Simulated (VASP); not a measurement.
Write the native input for VASP 6.6.1 that does the following.

```
Task                   : single point
Functional             : PBE
Potentials or basis    : VASP PAW PBE potentials, release 64 (Mo_sv)
Cutoff                 : 400 eV
k mesh                 : 10 × 10 × 1
Occupations            : methfessel-paxton, width 0.1 eV
Spin                   : no spin polarisation
Dipole correction      : yes
Further INCAR settings : ALGO = Normal; EDIFF = 1e-06; NBANDS = 28; NELMDL = -8
```

The structure of Mo lies in POSCAR:

```
Mo
1.0
    3.2165956306      0.0000000000      0.0000000000
    0.0000000000      3.2165956306      0.0000000000
    0.0000000000      0.0000000000     31.3256474002
Mo
3
Direct
    0.0000000000      0.0000000000      0.5722565090
    0.5000000000      0.5000000000      0.6223452514
    0.0000000000      0.0000000000      0.6648617126
```

These files were run (other wordings do the same):

INCAR

```
PREC     = Accurate       # precision mode
ENCUT    = 400            # plane-wave cutoff, eV
EDIFF    = 1E-6           # SCF threshold, eV
ISMEAR   = 1              # smearing method
SIGMA    = 0.1            # smearing width, eV
LREAL    = False          # projectors in reciprocal space
LASPH    = True           # aspherical terms in the spheres
NELM     = 120            # most SCF steps
ALGO     = Normal         # electronic algorithm
ISIF     = 2              # what is computed and relaxed
LWAVE    = False          # write WAVECAR
LCHARG   = True           # write CHGCAR
LDIPOL   = True         
IDIPOL   = 3            
DIPOL    = 0.5 0.5 0.620
GGA      = PE             # functional
LELF     = True           # ELF
LVHAR    = True         
LVACPOTAV= True         
NBANDS   = 28             # bands
GGA_COMPAT= False        
NELMDL   = -8
```

KPOINTS

```
Automatic mesh
0
Gamma
  10 10 1
```

Potentials or basis: VASP PAW PBE potentials, release 64 (Mo_sv).

Launch:

```console
$ cat potpaw_PBE.64/Mo_sv/POTCAR > POTCAR
$ mpirun -np 1 vasp_std > vasp.out
```

It gave:

```
Largest force          : 1.169 eV/Å
Band gap on the k mesh : zero (bands 21 and 22 overlap by 1.26 eV)
```

It took 6 min on 1 thread of Intel(R) Xeon(R) Processor (Emerald Rapids), on a shared host, peak memory 0.37 GiB.
